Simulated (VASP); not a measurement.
# Ir (P6_3/mmc) in VASP: further runs

The runs below take Ir through relaxation of cell and atoms, with PBE.

Program: VASP 6.6.1. These are calculated values, not measurements. Logs are shortened: lines on timing, memory, paths and dates and some standing lists are left out, and cuts for length are marked.

## (1) The cell of the first run

Symmetry: P6_3/mmc, No. 194, hexagonal system. Conventional cell: a = 2.710 Å, b = 2.710 Å, c = 4.425 Å, α = 90.00°, β = 90.00°, γ = 120.00°. Within 3.6 Å of Ir (site symmetry -6m2) lie 12 Ir at 2.71 Å.

This isn't the form of Ir at room conditions, which is fcc.

## (2) Relaxation of cell and atoms, PBE

INCAR reads:

```
SYSTEM = Ir
PREC = Accurate
ENCUT = 500
EDIFF = 1E-7
ISMEAR = 1
SIGMA = 0.1
LREAL = .False.
LASPH = .True.
NELM = 120
ALGO = Normal
ISIF = 3
LWAVE = .False.
LCHARG = .False.
GGA = PE
IBRION = 2
NSW = 50
EDIFFG = -0.02
GGA_COMPAT = .False.
NELMIN = 4
```

KPOINTS reads:

```
regular mesh
0
Gamma
  9 9 5
  0 0 0
```

POSCAR reads:

```
Ir
1.0
    2.7100000000      0.0000000000      0.0000000000
   -1.3550000000      2.3469288443      0.0000000000
    0.0000000000      0.0000000000      4.4254300000
Ir
2
Direct
    0.3333333333      0.6666666667      0.2500000000
    0.6666666667      0.3333333333      0.7500000000
```

Potentials or basis: VASP PAW PBE potentials, release 64 (Ir).

On the command line:

```console
$ cat potpaw_PBE.64/Ir/POTCAR > POTCAR
$ mpirun -np 1 vasp_std > vasp.out
```

OUTCAR:

```text
SYSTEM = Ir
   PREC = Accurate
   ENCUT = 500
   EDIFF = 1E-7
   ISMEAR = 1
   LREAL = .False.
   LASPH = .True.
   NELM = 120
   ISIF = 3
   GGA = PE
   IBRION = 2
   NSW = 50
   EDIFFG = -0.02
   NELMIN = 4

 ion  position               nearest neighbor table
   1  0.333  0.667  0.250-   2 2.71   2 2.71   2 2.71   2 2.71   2 2.71   2 2.71
   2  0.667  0.333  0.750-   1 2.71   1 2.71   1 2.71   1 2.71   1 2.71   1 2.71

  LATTYP: Found a hexagonal cell.
 ALAT       =     2.7100000000
 C/A-ratio  =     1.6330000000

  Lattice vectors:

 A1 = (   2.7100000000,   0.0000000000,   0.0000000000)
 A2 = (  -1.3550000000,   2.3469288443,   0.0000000000)
 A3 = (   0.0000000000,   0.0000000000,   4.4254300000)

Analysis of symmetry for initial positions (statically):
=====================================================================
 Subroutine PRICEL returns:
 Original cell was already a primitive cell.

 Routine SETGRP: Setting up the symmetry group for a
 hexagonal supercell.

 Subroutine GETGRP returns: Found 24 space group operations
 (whereof 12 operations were pure point group operations)
 out of a pool of 24 trial point group operations.

The static configuration has the point symmetry D_3d.
 The point group associated with its full space group is D_6h.

Analysis of symmetry for dynamics (positions and initial velocities):
=====================================================================
 Subroutine PRICEL returns:
 Original cell was already a primitive cell.

 Routine SETGRP: Setting up the symmetry group for a
 hexagonal supercell.

 Subroutine GETGRP returns: Found 24 space group operations
 (whereof 12 operations were pure point group operations)
 out of a pool of 24 trial point group operations.

The dynamic configuration has the point symmetry D_3d.
 The point group associated with its full space group is D_6h.

 Subroutine INISYM returns: Found 24 space group operations
 (whereof 12 operations are pure point group operations),
 and found     1 'primitive' translations

----------------------------------------------------------------------------------------

                                     Primitive cell

  volume of cell :      28.1465

  direct lattice vectors                    reciprocal lattice vectors
     2.710000000  0.000000000  0.000000000     0.369003690  0.213044380  0.000000000
    -1.355000000  2.346928844  0.000000000     0.000000000  0.426088760  0.000000000
     0.000000000  0.000000000  4.425430000     0.000000000  0.000000000  0.225966742

  length of vectors
     2.710000000  2.710000000  4.425430000     0.426088760  0.426088760  0.225966742

  position of ions in fractional coordinates (direct lattice)
     0.333333333  0.666666667  0.250000000
     0.666666667  0.333333333  0.750000000

  ion indices of the primitive-cell ions
   primitive index   ion index
                 1           1
                 2           2

----------------------------------------------------------------------------------------

 KPOINTS: regular mesh

Automatic generation of k-mesh.
 Grid dimensions read from file:
 generate k-points for:    9    9    5

 Generating k-lattice:

  Cartesian coordinates                     Fractional coordinates (reciprocal lattice)
     0.041000410  0.023671598  0.000000000     0.111111111 -0.000000000  0.000000000
     0.000000000  0.047343196  0.000000000     0.000000000  0.111111111  0.000000000
     0.000000000  0.000000000  0.045193348     0.000000000  0.000000000  0.200000000

  Length of vectors
     0.047343196  0.047343196  0.045193348

  Shift w.r.t. Gamma in fractional coordinates (k-lattice)
     0.000000000  0.000000000  0.000000000

 Subroutine IBZKPT returns following result:
 ===========================================

 Found     36 irreducible k-points:

 Following reciprocal coordinates:
            Coordinates               Weight
  0.000000  0.000000  0.000000      1.000000
  0.111111 -0.000000  0.000000      6.000000
  0.222222  0.000000  0.000000      6.000000
  0.333333 -0.000000  0.000000      6.000000
  0.444444  0.000000  0.000000      6.000000
  0.111111  0.111111  0.000000      6.000000
[... 16 lines left out ...]
  0.333333  0.222222  0.200000     24.000000
  0.333333  0.333333  0.200000      4.000000
 [... further k-points ...]
   k-points           NKPTS =     36   k-points in BZ     NKDIM =     36   number of bands    NBANDS=     13
   number of dos      NEDOS =    301   number of ions     NIONS =      2
   total plane-waves  NPLWV =  12800
   dimension x,y,z NGX =    20 NGY =   20 NGZ =   32
   dimension x,y,z NGXF=    40 NGYF=   40 NGZF=   64
   ions per type =               2
   NGX,Y,Z   is equivalent  to a cutoff of  12.27, 12.27, 12.02 a.u.
   NGXF,Y,Z  is equivalent  to a cutoff of  24.54, 24.54, 24.04 a.u.
 SYSTEM =  Ir
   PREC   = accura    normal or accurate (medium, high low for compatibility)
   ISTART =      0    job   : 0-new  1-cont  2-samecut
   ICHARG =      2    charge: 1-file 2-atom 10-const
   ISPIN  =      1    spin polarized calculation?
   LNONCOLLINEAR =      F non collinear calculations
   LSORBIT =      F    spin-orbit coupling
   LASPH  =      T    aspherical Exc in radial PAW
   ENCUT  =  500.0 eV  36.75 Ry    6.06 a.u.   4.94  4.94  8.07*2*pi/ulx,y,z
   NELM   =    120;   NELMIN=  4; NELMDL= -5     # of ELM steps
   EDIFF  = 0.1E-06   stopping-criterion for ELM
   LREAL  =      F    real-space projection
   EDIFFG = -.2E-01   stopping-criterion for IOM
   NSW    =     50    number of steps for IOM
   IBRION =      2    ionic relax: 0-MD 1-quasi-New 2-CG
   NFREE  =      1    steps in history (QN), initial steepest desc. (CG)
   ISIF   =      3    stress and relaxation
   ISYM   =      2    0-nonsym 1-usesym 2-fastsym
   POTIM  = 0.5000    time-step for ionic-motion
   TEBEG  =    0.0;   TEEND  =   0.0 temperature during run
   PSTRESS=    0.0 pullay stress
   NELECT =      18.0000    total number of electrons
   NUPDOWN=      -1.0000    fix difference up-down
   EMIN   =  10.00;   EMAX   =-10.00  energy-range for DOS
   EFERMI =   0.00;   METHOD = LEGACY
   ISMEAR =     1;   SIGMA  =   0.10  broadening in eV -4-tet -1-fermi 0-gaus
   EFERMI_NEDOS =   21; number of points for ismear=-14 and -15
   IALGO  =     38    algorithm
   IMIX   =      4    mixing-type and parameters
     AMIX     =   0.40;   BMIX     =  1.00
     AMIX_MAG =   1.60;   BMIX_MAG =  1.00
  volume/ion in A,a.u.               =      14.07        94.97
  Fermi-wavevector in a.u.,A,eV,Ry     =   1.410449  2.665362 27.066979  1.989367
  Thomas-Fermi vector in A             =   2.532402
   LORBIT       =      0    0 simple, 1 ext, 2 COOP (PROOUT), +10 PAW based schemes
   GGA     = PE    functional components
   LHFCALC =     F    Hartree Fock is set to
   AEXX    =    0.0000 exact exchange contribution
   IVDW    =     0    specifies the selected vdW correction
   LEPSILON=     F    determine dielectric tensor
   LRPA    =     F    only Hartree local field effects (RPA)
 conjugate gradient relaxation of ions
 non-spin polarized calculation
 Methfessel and Paxton  Order N= 1 SIGMA  =   0.10
  energy-cutoff  :      500.00
  volume of cell :       28.15
 maximum number of plane-waves:       744
 NGX is ok and might be reduce to    20

--------------------------------------- Ionic step        1  -------------------------------------------

 number of electron      18.0000002 magnetization

 Free energy of the ion-electron system (eV)
  ---------------------------------------------------
  ext. energy  EPLUGINS =         0.00000000
  ---------------------------------------------------
  free energy    TOTEN  =       -17.50042503 eV

  energy without entropy =      -17.50004791  energy(sigma->0) =      -17.50029932

 E-fermi :  10.5301     XC(G=0): -14.0205

 val. band max:       10.4935315839   @ k =   0.4444   0.1111   0.2000
 cond. band min:      10.5316977339   @ k =   0.3333   0.3333   0.0000
 fundamental gap:      0.0381661500
 Fermi energy:        10.5301081856

 k-point     1 :       0.0000    0.0000    0.0000
  band No.  band energies     occupation
      1      -0.6786      2.00000
      2       2.3501      2.00000
      3       6.5397      2.00000
      4       6.7481      2.00000
      5       6.7481      2.00000
      6       7.3991      2.00000
      7       7.3991      2.00000
      8       8.2532      2.00000
      9       8.2532      2.00000
     10       9.6965      2.00000
     11      10.8836     -0.00001
     12      10.8836     -0.00001
     13      17.6465      0.00000
[... 354 lines left out ...]
  band No.  band energies     occupation
      1       3.9970      2.00000
      2       4.5381      2.00000
      3       4.5381      2.00000
      4       5.4689      2.00000
      5       6.3457      2.00000
      6       6.3457      2.00000
      7       8.0618      2.00000
      8       9.9520      2.00000
      9      10.7078     -0.03065
     10      10.7078     -0.03065
     11      15.6965      0.00000
     12      15.6965      0.00000
     13      17.8063      0.00000

 [... further k-points ...]

------------------------ aborting loop because EDIFF is reached ----------------------------------------

  FORCE on cell =-STRESS in cart. coord.  units (eV):
  Direction    XX          YY          ZZ          XY          YZ          ZX
  --------------------------------------------------------------------------------------
  -------------------------------------------------------------------------------------
  Total        2.6020220      2.6020220      1.8488961     -0.0000000      0.0000000      0.0000000
  in kB      148.1142536    148.1142536    105.2442556     -0.0000000      0.0000000      0.0000000
  external PRESSURE =     133.8242543 kB  Pullay stress =       0.0000000 kB
[... 275 lines left out ...]
--------------------------------------- Ionic step        9  -------------------------------------------

 number of electron      18.0000001 magnetization

 Free energy of the ion-electron system (eV)
  ---------------------------------------------------
  ext. energy  EPLUGINS =         0.00000000
  ---------------------------------------------------
  free energy    TOTEN  =       -17.54279222 eV

  energy without entropy =      -17.54359368  energy(sigma->0) =      -17.54305937

 E-fermi :   9.9397     XC(G=0): -13.8116

 val. band max:        9.9055542776   @ k =   0.4444   0.1111   0.2000
 cond. band min:       9.9560812820   @ k =   0.3333   0.3333   0.0000
 fundamental gap:      0.0505270044
 Fermi energy:         9.9397348359

 k-point     1 :       0.0000    0.0000    0.0000
  band No.  band energies     occupation
      1      -0.9055      2.00000
      2       2.1318      2.00000
      3       6.2191      2.00000
      4       6.3395      2.00000
      5       6.3395      2.00000
      6       6.9696      2.00000
      7       6.9696      2.00000
      8       7.7049      2.00000
      9       7.7049      2.00000
     10       9.2642      2.00000
     11      10.2539     -0.00008
     12      10.2539     -0.00008
     13      16.8148      0.00000
[... 354 lines left out ...]
  band No.  band energies     occupation
      1       3.7209      2.00000
      2       4.1977      2.00000
      3       4.1977      2.00000
      4       5.1101      2.00000
      5       5.9580      2.00000
      6       5.9580      2.00000
      7       7.6191      2.00000
      8       9.4282      2.00000
      9      10.1055     -0.04089
     10      10.1055     -0.04089
     11      14.8580      0.00000
     12      14.8580      0.00000
     13      16.9258      0.00000

 [... further k-points ...]

------------------------ aborting loop because EDIFF is reached ----------------------------------------

  FORCE on cell =-STRESS in cart. coord.  units (eV):
  Direction    XX          YY          ZZ          XY          YZ          ZX
  --------------------------------------------------------------------------------------
  -------------------------------------------------------------------------------------
  Total        0.0032986      0.0032986      0.0028595     -0.0000000      0.0000000      0.0000000
  in kB        0.1812773      0.1812773      0.1571464     -0.0000000      0.0000000      0.0000000
  external PRESSURE =       0.1732337 kB  Pullay stress =       0.0000000 kB
[... 17 lines left out ...]
  FREE ENERGIE OF THE ION-ELECTRON SYSTEM (eV)
  ---------------------------------------------------
  free  energy   TOTEN  =       -17.5427922178 eV

  energy  without entropy=      -17.5435936761  energy(sigma->0) =      -17.54305937

 reached required accuracy - stopping structural energy minimisation
```

Run time: 74 s. Hardware: 1 thread of Intel Xeon (Emerald Rapids), shared host; peak memory 0.15 GiB.

Results:

```
Free energy                           : -17.5428 eV
Relaxed volume                        : 14.58 Å³/atom
Relaxed cell                          : a = 2.749 Å, b = 2.749 Å, c = 4.455 Å, α = 90.00°, β = 90.00°, γ = 120.00°
Space group after relaxing (to 0.1 Å) : P6_3/mmc (No. 194)
Energy gained by relaxing             : 21.2 meV/atom
Ionic steps                           : 9
Pressure after relaxing               : 0.0 GPa
Band gap on the k mesh                : zero (bands 9 and 10 overlap by 2.94 eV)
```

The path:
```
step  energy change (eV)  largest force (eV/Å)  pressure (GPa)  volume (Å³)
   1              0.0000                0.0000           13.38        28.15
   2              0.4250                0.0000          -32.07        33.21
   3             -0.0417                0.0000           -0.89        29.23
   4             -0.0419                0.0000           -0.19        29.17
   5             -0.0419                0.0000            0.05        29.15
   6             -0.0419                0.0000            0.38        29.13
   7             -0.0424                0.0000            0.22        29.14
   8             -0.0423                0.0000           -0.54        29.20
   9             -0.0424                0.0000            0.02        29.15
```

Final structure:
```xyz
2
Lattice="2.7490 0.0000 0.0000 -1.3745 2.3807 0.0000 0.0000 0.0000 4.4545" Properties=species:S:1:pos:R:3 pbc="T T T"
Ir    0.0000    1.5872    1.1136
Ir    1.3745    0.7936    3.3409
```

Caveat: spin-orbit coupling is left out, which moves the levels of the heavy elements.

## (3) Relaxation of cell and atoms, PBE, target pressure 20 GPa, at which the enthalpy is minimised

INCAR reads:

```
PREC     = Accurate       # precision mode
ENCUT    = 500            # plane-wave cutoff, eV
EDIFF    = 1E-7           # SCF threshold, eV
ISMEAR   = 1              # smearing method
SIGMA    = 0.1            # smearing width, eV
LREAL    = False          # projectors in reciprocal space
LASPH    = True           # aspherical terms in the spheres
NELM     = 120            # most SCF steps
ALGO     = Normal         # electronic algorithm
ISIF     = 3              # what is computed and relaxed
LWAVE    = False          # write WAVECAR
LCHARG   = False          # write CHGCAR
GGA      = PE             # functional
IBRION   = 2              # ionic algorithm
NSW      = 50             # ionic steps
EDIFFG   = -0.02          # ionic threshold
PSTRESS  = 200.0        
GGA_COMPAT= False        
NELMIN   = 4
```

KPOINTS reads:

```
Automatic mesh
0
Gamma
  9 9 5
```

POSCAR is that of step 2.

Potentials or basis: VASP PAW PBE potentials, release 64 (Ir).

On the command line:

```console
$ cat potpaw_PBE.64/Ir/POTCAR > POTCAR
$ mpirun -np 1 vasp_std > vasp.out
```

Run time: 71 s. Hardware: 1 thread of Intel Xeon 8481C, shared host; peak memory 0.15 GiB.

It converged, with:

* Free energy: -17.4579 eV
* Relaxed volume: 13.86 Å³/atom
* Relaxed cell: a = 2.703 Å, b = 2.703 Å, c = 4.382 Å, α = 90.00°, β = 90.00°, γ = 120.00°
* Space group after relaxing (to 0.1 Å): P6_3/mmc (No. 194)
* Energy change on relaxing (the run minimises the enthalpy): +21.3 meV/atom
* Ionic steps: 6
* Pressure after relaxing: 20.0 GPa
* Band gap on the k mesh: zero (bands 9 and 10 overlap by 3.22 eV)

The path:
```csv
step,energy change (eV),largest force (eV/Å),pressure (GPa),volume (Å³)
1,0.0000,0.0000,13.38,28.15
2,0.4868,0.0000,57.29,25.84
3,0.0438,0.0000,20.07,27.71
4,0.0454,0.0000,20.29,27.70
5,0.0402,0.0000,19.62,27.74
6,0.0425,0.0000,19.99,27.72
```

Final structure:
```
Ir
1.0
     2.70250    0.00000    0.00000
    -1.35125    2.34043    0.00000
     0.00000    0.00000    4.38244
Ir
2
Direct
  0.33333 0.66667 0.25000
  0.66667 0.33333 0.75000
```

Levels at points of the mesh, in eV from the Fermi level:
| k point | band 6 | band 7 | band 8 | band 9 | band 10 | band 11 | band 12 | band 13 |
| --- | --- | --- | --- | --- | --- | --- | --- | --- |
| (0.00, 0.00, 0.00) | -3.22 | -3.22 | -2.41 | -2.41 | -0.82 | 0.34 | 0.34 | 7.35 |

Caveat: the cell is relaxed towards a set pressure, so the run minimises the enthalpy, not the energy; spin-orbit coupling is left out, which moves the levels of the heavy elements.

The gap in the log of VASP goes by the Fermi energy; the results here count the filled bands.